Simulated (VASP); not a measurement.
# Zn in VASP: single point with PBE

Aim: the single point of Zn with PBE.

Everything below comes from runs of VASP 6.6.1. Logs are shortened: lines on timing, memory, paths and dates and some standing lists are left out, and cuts for length are marked.

## Step 1: The cell of the first run

The cell holds a molecule in a box, 1 atom: a = 15.000 Å, b = 15.500 Å, c = 16.000 Å, α = 90.00°, β = 90.00°, γ = 90.00°.

## Step 2: Single point, PBE

Input file INCAR:

```
SYSTEM = Zn
ALGO = Normal
EDIFF = 1E-6
ENCUT = 400
GGA = PE
GGA_COMPAT = .False.
ISIF = 2
ISMEAR = 0
ISYM = 0
LASPH = .True.
LCHARG = .False.
LREAL = .False.
LWAVE = .False.
NBANDS = 12
NELM = 120
NELMDL = -8
PREC = Accurate
SIGMA = 0.005
```

Input file KPOINTS:

```
k-points
0
Gamma
  1 1 1
  0 0 0
```

Input file POSCAR:

```
Zn
1.0
   15.0000000000      0.0000000000      0.0000000000
    0.0000000000     15.5000000000      0.0000000000
    0.0000000000      0.0000000000     16.0000000000
Zn
1
Direct
    0.5000000000      0.5000000000      0.5000000000
```

Potentials or basis: VASP PAW PBE potentials, release 64 (Zn).

Run with:

```bash
cat potpaw_PBE.64/Zn/POTCAR > POTCAR
mpirun -np 1 vasp_gam > vasp.out
```

OUTCAR:

```text
SYSTEM = Zn
   EDIFF = 1E-6
   ENCUT = 400
   GGA = PE
   ISIF = 2
   ISMEAR = 0
   ISYM = 0
   LASPH = .True.
   LREAL = .False.
   NELM = 120
   NELMDL = -8
   PREC = Accurate

 ion  position               nearest neighbor table
   1  0.500  0.500  0.500-

IMPORTANT INFORMATION: All symmetrisations will be switched off!
NOSYMM: (Re-)initialisation of all symmetry stuff for point group C_1.

----------------------------------------------------------------------------------------

                                     Primitive cell

  volume of cell :    3720.0000

  direct lattice vectors                    reciprocal lattice vectors
    15.000000000  0.000000000  0.000000000     0.066666667  0.000000000  0.000000000
     0.000000000 15.500000000  0.000000000     0.000000000  0.064516129  0.000000000
     0.000000000  0.000000000 16.000000000     0.000000000  0.000000000  0.062500000

  length of vectors
    15.000000000 15.500000000 16.000000000     0.066666667  0.064516129  0.062500000

  position of ions in fractional coordinates (direct lattice)
     0.500000000  0.500000000  0.500000000

  ion indices of the primitive-cell ions
   primitive index   ion index
                 1           1

----------------------------------------------------------------------------------------

 KPOINTS: k-points

Automatic generation of k-mesh.
 Grid dimensions read from file:
 generate k-points for:    1    1    1

 Generating k-lattice:

  Cartesian coordinates                     Fractional coordinates (reciprocal lattice)
     0.066666667  0.000000000  0.000000000     1.000000000  0.000000000  0.000000000
     0.000000000  0.064516129  0.000000000     0.000000000  1.000000000  0.000000000
     0.000000000  0.000000000  0.062500000     0.000000000  0.000000000  1.000000000

  Length of vectors
     0.066666667  0.064516129  0.062500000

  Shift w.r.t. Gamma in fractional coordinates (k-lattice)
     0.000000000  0.000000000  0.000000000

 Subroutine IBZKPT returns following result:
 ===========================================

 Found      1 irreducible k-points:

 Following reciprocal coordinates:
            Coordinates               Weight
  0.000000  0.000000  0.000000      1.000000
   k-points           NKPTS =      1   k-points in BZ     NKDIM =      1   number of bands    NBANDS=     12
   number of dos      NEDOS =    301   number of ions     NIONS =      1
   total plane-waves  NPLWV = ******
   dimension x,y,z NGX =    98 NGY =  108 NGZ =  108
   dimension x,y,z NGXF=   196 NGYF=  216 NGZF=  216
   ions per type =               1
   NGX,Y,Z   is equivalent  to a cutoff of  10.86, 11.58, 11.22 a.u.
   NGXF,Y,Z  is equivalent  to a cutoff of  21.72, 23.17, 22.44 a.u.
 SYSTEM =  Zn
   PREC   = accura    normal or accurate (medium, high low for compatibility)
   ISTART =      0    job   : 0-new  1-cont  2-samecut
   ICHARG =      2    charge: 1-file 2-atom 10-const
   ISPIN  =      1    spin polarized calculation?
   LNONCOLLINEAR =      F non collinear calculations
   LSORBIT =      F    spin-orbit coupling
   LASPH  =      T    aspherical Exc in radial PAW
   ENCUT  =  400.0 eV  29.40 Ry    5.42 a.u.  24.46 25.28 26.09*2*pi/ulx,y,z
   NELM   =    120;   NELMIN=  2; NELMDL= -8     # of ELM steps
   EDIFF  = 0.1E-05   stopping-criterion for ELM
   LREAL  =      F    real-space projection
   EDIFFG = 0.1E-04   stopping-criterion for IOM
   NSW    =      0    number of steps for IOM
   IBRION =     -1    ionic relax: 0-MD 1-quasi-New 2-CG
   NFREE  =      0    steps in history (QN), initial steepest desc. (CG)
   ISIF   =      2    stress and relaxation
   ISYM   =      0    0-nonsym 1-usesym 2-fastsym
   POTIM  = 0.5000    time-step for ionic-motion
   TEBEG  =    0.0;   TEEND  =   0.0 temperature during run
   PSTRESS=    0.0 pullay stress
   NELECT =      12.0000    total number of electrons
   NUPDOWN=      -1.0000    fix difference up-down
   EMIN   =  10.00;   EMAX   =-10.00  energy-range for DOS
   EFERMI =   0.00;   METHOD = LEGACY
   ISMEAR =     0;   SIGMA  =   0.01  broadening in eV -4-tet -1-fermi 0-gaus
   EFERMI_NEDOS =   21; number of points for ismear=-14 and -15
   IALGO  =     38    algorithm
   IMIX   =      4    mixing-type and parameters
     AMIX     =   0.40;   BMIX     =  1.00
     AMIX_MAG =   1.60;   BMIX_MAG =  1.00
  volume/ion in A,a.u.               =    3720.00     25103.80
  Fermi-wavevector in a.u.,A,eV,Ry     =   0.241892  0.457109  0.796098  0.058512
  Thomas-Fermi vector in A             =   1.048732
   LORBIT       =      0    0 simple, 1 ext, 2 COOP (PROOUT), +10 PAW based schemes
   GGA     = PE    functional components
   LHFCALC =     F    Hartree Fock is set to
   AEXX    =    0.0000 exact exchange contribution
   IVDW    =     0    specifies the selected vdW correction
   LEPSILON=     F    determine dielectric tensor
   LRPA    =     F    only Hartree local field effects (RPA)
 non-spin polarized calculation
 Gauss-broadening in eV      SIGMA  =   0.01
  energy-cutoff  :      400.00
  volume of cell :     3720.00
 maximum number of plane-waves:     33758
 NGX is ok and might be reduce to    98

 number of electron      12.0000015 magnetization

 Free energy of the ion-electron system (eV)
  ---------------------------------------------------
  ext. energy  EPLUGINS =         0.00000000
  ---------------------------------------------------
  free energy    TOTEN  =        -0.01005024 eV

  energy without entropy =       -0.01005024  energy(sigma->0) =       -0.01005024

 E-fermi :  -5.9008     XC(G=0):  -0.2549

 val. band max:       -5.9484580093   @ k =   0.0000   0.0000   0.0000
 cond. band min:      -1.0808275539   @ k =   0.0000   0.0000   0.0000
 fundamental gap:      4.8676304554
 Fermi energy:        -5.9007828601

 k-point     1 :       0.0000    0.0000    0.0000
  band No.  band energies     occupation
      1     -10.1015      2.00000
      2     -10.1015      2.00000
      3     -10.1015      2.00000
      4     -10.1015      2.00000
      5     -10.1015      2.00000
      6      -5.9485      2.00000
      7      -1.0808      0.00000
      8      -1.0803      0.00000
      9      -1.0796      0.00000
     10      -0.1120      0.00000
     11       0.4983      0.00000
     12       0.5445      0.00000

------------------------ aborting loop because EDIFF is reached ----------------------------------------

  FORCE on cell =-STRESS in cart. coord.  units (eV):
  Direction    XX          YY          ZZ          XY          YZ          ZX
  --------------------------------------------------------------------------------------
  -------------------------------------------------------------------------------------
  Total       -0.0578514     -0.0592238     -0.0608106     -0.0000000      0.0000000     -0.0000000
  in kB       -0.0249162     -0.0255073     -0.0261907     -0.0000000      0.0000000     -0.0000000
  external PRESSURE =      -0.0255380 kB  Pullay stress =       0.0000000 kB

 VOLUME and BASIS-vectors are now :
 -----------------------------------------------------------------------------
  energy-cutoff  :      400.00
  volume of cell :     3720.00
      direct lattice vectors                 reciprocal lattice vectors
    15.000000000  0.000000000  0.000000000     0.066666667  0.000000000  0.000000000
     0.000000000 15.500000000  0.000000000     0.000000000  0.064516129  0.000000000
     0.000000000  0.000000000 16.000000000     0.000000000  0.000000000  0.062500000

 POSITION                                       TOTAL-FORCE (eV/Angst)
 -----------------------------------------------------------------------------------
      7.50000      7.75000      8.00000         0.000000     -0.000000     -0.000000
 -----------------------------------------------------------------------------------
    total drift:                                0.000000     -0.000000     -0.000000

  FREE ENERGIE OF THE ION-ELECTRON SYSTEM (eV)
  ---------------------------------------------------
  free  energy   TOTEN  =        -0.0100502381 eV

  energy  without entropy=       -0.0100502381  energy(sigma->0) =       -0.01005024
```

Wall time 2.3 min (1 thread of Intel Xeon (Emerald Rapids), shared host); peak memory 1.4 GiB.

Results:

* Free energy: -0.0101 eV
* Gap between the frontier levels: 4.87 eV

Levels at points of the mesh, in eV from the valence-band top:
| k point | band 2 | band 3 | band 4 | band 5 | band 6 | band 7 | band 8 | band 9 | band 10 | band 11 |
| --- | --- | --- | --- | --- | --- | --- | --- | --- | --- | --- |
| (0.00, 0.00, 0.00) | -4.15 | -4.15 | -4.15 | -4.15 | 0.00 | 4.87 | 4.87 | 4.87 | 5.84 | 6.45 |
